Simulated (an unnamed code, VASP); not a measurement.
One calculation of BaLi7F9, two programs

Contents of INCAR:

```
SYSTEM = BaLi7F9
  PREC = Accurate
  ENCUT = 520
  EDIFF = 1E-6
  ISMEAR = -1
  SIGMA = 0.1637
  LREAL = Auto
  LASPH = .TRUE.
  NELM = 80
  ALGO = Normal
  ISIF = 2
  LWAVE = .FALSE.
  LCHARG = .TRUE.
  GGA = PE
  LELF = .TRUE.
  LVHAR = .TRUE.
  NBANDS = 61
```

Contents of KPOINTS:

```
Automatic mesh
0
G
  4 4 4
  0 0 0
```

File POSCAR:

```
BaLi7F9
1.0
    5.6029570000      0.0278370000     -0.0374620000
    0.0278370000      5.7534950000     -0.0718080000
   -0.0374620000     -0.0718080000      5.5402340000
Ba F Li
1 9 7
Direct
    0.8420463082      0.9419114920      0.7092426701
    0.6578605533      0.9256646741      0.2739452918
    0.9048407083      0.5204408947      0.4338844621
    0.2638404544      0.6939537175      0.1122183127
    0.7510214491      0.5545520528      0.9659380562
    0.2916463525      0.7760223302      0.7369912895
    0.3649195020      0.3674622017      0.3863159672
    0.4952340291      0.2058914775      0.9293257823
    0.0720117475      0.2367677024      0.8931920487
    0.0534001585      0.0573535306      0.3365124490
    0.1067872225      0.3650355953      0.3684462732
    0.8822872831      0.7346514986      0.2282622023
    0.3659438654      0.3513538436      0.7246027621
    0.6820340685      0.2973194043      0.1901734140
    0.0858635413      0.5661288523      0.8785324277
    0.3957814626      0.9341949368      0.0320017799
    0.3591267678      0.7945178179      0.4066077355
```

Input for the unnamed code:

```yaml
crystal:
  lattice:
    - [5.602957, 0.027837, -0.037462]
    - [0.027837, 5.753495, -0.071808]
    - [-0.037462, -0.071808, 5.540234]
  atoms:
    - { symbol: Ba, position: [0.8420463082, 0.941911492, 0.7092426701] }
    - { symbol: F, position: [0.6578605533, 0.9256646741, 0.2739452918] }
    - { symbol: F, position: [0.9048407083, 0.5204408947, 0.4338844621] }
    - { symbol: F, position: [0.2638404544, 0.6939537175, 0.1122183127] }
    - { symbol: F, position: [0.7510214491, 0.5545520528, 0.9659380562] }
    - { symbol: F, position: [0.2916463525, 0.7760223302, 0.7369912895] }
    - { symbol: F, position: [0.364919502, 0.3674622017, 0.3863159672] }
    - { symbol: F, position: [0.4952340291, 0.2058914775, 0.9293257823] }
    - { symbol: F, position: [0.0720117475, 0.2367677024, 0.8931920487] }
    - { symbol: F, position: [0.0534001585, 0.0573535306, 0.336512449] }
    - { symbol: Li, position: [0.1067872225, 0.3650355953, 0.3684462732] }
    - { symbol: Li, position: [0.8822872831, 0.7346514986, 0.2282622023] }
    - { symbol: Li, position: [0.3659438654, 0.3513538436, 0.7246027621] }
    - { symbol: Li, position: [0.6820340685, 0.2973194043, 0.190173414] }
    - { symbol: Li, position: [0.0858635413, 0.5661288523, 0.8785324277] }
    - { symbol: Li, position: [0.3957814626, 0.9341949368, 0.0320017799] }
    - { symbol: Li, position: [0.3591267678, 0.7945178179, 0.4066077355] }
basis:
  ecutwfc: 420
kpoints:
  mp_grid: { grid: [4, 4, 4] }
hamiltonian:
  xc: pbe
scf:
  occupations: { method: fermi_dirac, width: 0.1637 }
output:
  forces: true
  stress: true
  eigenvalues: true
  populations: true
  write_density: true
  write_potential: true
  elf: true
  volumetric_format: npy
```

Alike in both runs: task single point; functional PBE; k mesh 4 × 4 × 4; occupations fermi-dirac, width 0.1637 eV; no spin polarisation.

|  | VASP | unnamed code |
| --- | --- | --- |
| version | VASP 6.6.1 | unnamed code |
| potentials or method | VASP PAW PBE potentials, release 64 (Ba_sv, F, Li_sv) | scalar-relativistic, plane waves, PAW |
| plane-wave cutoff (eV) | 520 | 420 |
| valence electrons in the cell | 94 | 94 |

The unnamed code gave:

```
gap on the k mesh at the Fermi level (eV) : 6.44
least direct gap on the mesh (eV)         : 6.55
rms of the force components (eV/Å)        : 1.365
```

Question: Estimate VASP's values.

Answer: gap on the k mesh at the Fermi level (eV): 6.42; least direct gap on the mesh (eV): 6.52; rms of the force components (eV/Å): 1.433.

Atom by atom the forces differ by 0.100 eV/Å (rms over components).

Neither program's run includes spin-orbit coupling. Noted on VASP's run: the cutoff is under 1.25 times that of the potentials, so the pressure is a little rough.

Cost of the runs:

|  | unnamed code | VASP |
| --- | --- | --- |
| wall time | 43 s | not given |
| run on | 2 threads | 1 core |
| processor | Arm Neoverse V1 | AMD EPYC 7R13 |
| launch command | `dft run input.yaml --threads 2 --pin off --max-ram 5120MiB --backend cpu --events-out ev --progress --plain --runs-dir out` | `mpirun -np 1 vasp_std > vasp.out` |

Each run was timed once on a shared host, so it is rough. A time includes anything else that the run computed. The unnamed code was a development build. These times show the scale of the cost.
